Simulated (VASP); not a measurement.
Set up this calculation in VASP 6.6.1, as the native input.

```
Task                   : single point
Functional             : PBE
Potentials or basis    : VASP PAW PBE potentials, release 64 (Si, Ru_pv)
Cutoff                 : 500 eV
k mesh                 : 4 × 4 × 4
Occupations            : gaussian, width 0.2 eV
Spin                   : no spin polarisation
Dipole correction      : no
Further INCAR settings : ALGO = Normal; EDIFF = 1e-06; NBANDS = 43
```

The structure of Si3Ru4 lies in POSCAR:

```
Si3Ru4
1.0
   -2.8861257112      2.8861257112      2.8861257112
    2.8861257112     -2.8861257112      2.8861257112
    2.8861257112      2.8861257112     -2.8861257112
Si Ru
3 4
Direct
    0.0000000000      0.5000000000      0.5000000000
    0.5000000000      0.0000000000      0.5000000000
    0.5000000000      0.5000000000      0.0000000000
    0.5000000000      0.5000000000      0.5000000000
    0.0000000000      0.0000000000      0.5000000000
    0.0000000000      0.5000000000      0.0000000000
    0.5000000000      0.0000000000      0.0000000000
```

One way to write it, as run:

INCAR

```
PREC     = Accurate       # precision mode
ENCUT    = 500            # plane-wave cutoff, eV
EDIFF    = 1E-6           # SCF threshold, eV
ISMEAR   = 0              # smearing method
SIGMA    = 0.2            # smearing width, eV
LREAL    = False          # projectors in reciprocal space
LASPH    = True           # aspherical terms in the spheres
NELM     = 120            # most SCF steps
ALGO     = Normal         # electronic algorithm
ISIF     = 2              # what is computed and relaxed
LWAVE    = False          # write WAVECAR
LCHARG   = True           # write CHGCAR
GGA      = PE             # functional
LELF     = True           # ELF
LVHAR    = True         
NBANDS   = 43             # bands
GGA_COMPAT= False
```

KPOINTS

```
regular mesh
0
Gamma
  4 4 4
```

Potentials or basis: VASP PAW PBE potentials, release 64 (Si, Ru_pv).

The run is started by

```console
$ cat potpaw_PBE.64/Si/POTCAR potpaw_PBE.64/Ru_pv/POTCAR > POTCAR
$ mpirun -np 1 vasp_std > vasp.out
```

Results of the run:

```json
{
 "Pressure": "-0.1 GPa",
 "Band gap on the k mesh": "zero (band 34 reaches 12.82 eV, above the bottom of band 35 at 10.64 eV)"
}
```

Caveat: the k points lie up to 0.38 Å⁻¹ apart.

Wall time 29 s on 1 thread of Intel(R) Xeon(R) Platinum 8259CL CPU @ 2.50GHz (Skylake/Cascade Lake), on a shared host, peak memory 0.2 GiB.
